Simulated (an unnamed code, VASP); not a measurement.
## Lu in VASP and in the unnamed code

POSCAR

```
Lu
1.0
    3.5048186286      0.0000000000      0.0000000000
   -1.7524093143      3.0352619680      0.0000000000
    0.0000000000      0.0000000000      5.4696750779
Lu
2
Direct
    0.3333333333      0.6666666667      0.2500000000
    0.6666666667      0.3333333333      0.7500000000
```

File INCAR.step1:

```
ALGO = Normal ; EDIFF = 1E-4
ENCUT = 520 ; GGA = PE
ISMEAR = -1 ; LASPH = True
LCHARG = False ; LREAL = False
LWAVE = True ; NBANDS = 32
NELM = 100 ; PREC = Accurate
SIGMA = 0.1
```

The input INCAR.step2:

```
ALGO = Normal ; EDIFF = 1E-6
ENCUT = 520 ; ISIF = 2
ISMEAR = -1 ; ISTART = 1
LASPH = True ; LCHARG = True
LELF = True ; LMIXTAU = True
LREAL = False ; LVHAR = True
LWAVE = False ; METAGGA = R2SCAN
NBANDS = 32 ; NELM = 100
PREC = Accurate ; SIGMA = 0.1
```

KPOINTS

```
k-points
0
Gamma
  11 11 6
```

Input for the unnamed code:

```yaml
crystal:
  lattice:
    - [3.5048186286, 0.0, 0.0]
    - [-1.7524093143, 3.035261968, 0.0]
    - [0.0, 0.0, 5.4696750779]
  atoms:
    - { symbol: Lu, position: [0.3333333333, 0.6666666667, 0.25] }
    - { symbol: Lu, position: [0.6666666667, 0.3333333333, 0.75] }
hamiltonian:
  xc: r2scan
  pseudopotentials:
    kind: paw
    paw:
      Lu: "pseudopotentials/Lu.paw"
basis:
  ecutwfc: 500
  fft_grid_basis: typed
kpoints:
  mp_grid: { grid: [11, 11, 6], shift: [0, 0, 0] }
magnetization:
  spin_polarized: false
scf:
  occupations: { method: fermi_dirac, width: 0.1 }
  lower_state_search: "off"
output:
  stress: true
```

Alike in both runs: task single point; functional r2SCAN; k mesh 11 × 11 × 6; occupations fermi-dirac, width 0.1 eV; no spin polarisation.

|  | VASP | unnamed code |
| --- | --- | --- |
| version | VASP 6.6.1 | unnamed code |
| potentials or method | VASP PAW PBE potentials, release 64 (Lu) | plane waves (500 eV) with PAW, scalar-relativistic |
| plane-wave cutoff (eV) | 520 | 500 |
| valence electrons in the cell | 50 | 50 |

VASP gave:

| Property | Result |
| --- | --- |
| pressure (GPa) | 0.3 |
| traceless stress, the component that is largest in VASP (GPa) | 0.11 |

Problem. What did the unnamed code give for the same quantities?

Solution. Pressure (GPa): 0.0; traceless stress, the component that is largest in VASP (GPa): 0.06.

VASP's potentials were made for PBE, not for r2SCAN.

Spin-orbit coupling is off throughout.

Time and hardware:

- unnamed code: 11 s of wall time on 2 threads of an Arm Neoverse V2, started by `dft run input.yaml --threads 2 --pin off --max-ram 5120MiB --backend cpu --events-out ev --progress --plain --runs-dir out`.

Each run was timed once on a host shared with other jobs, which can slow it. A time includes anything else that the run computed. The unnamed code was a development build.
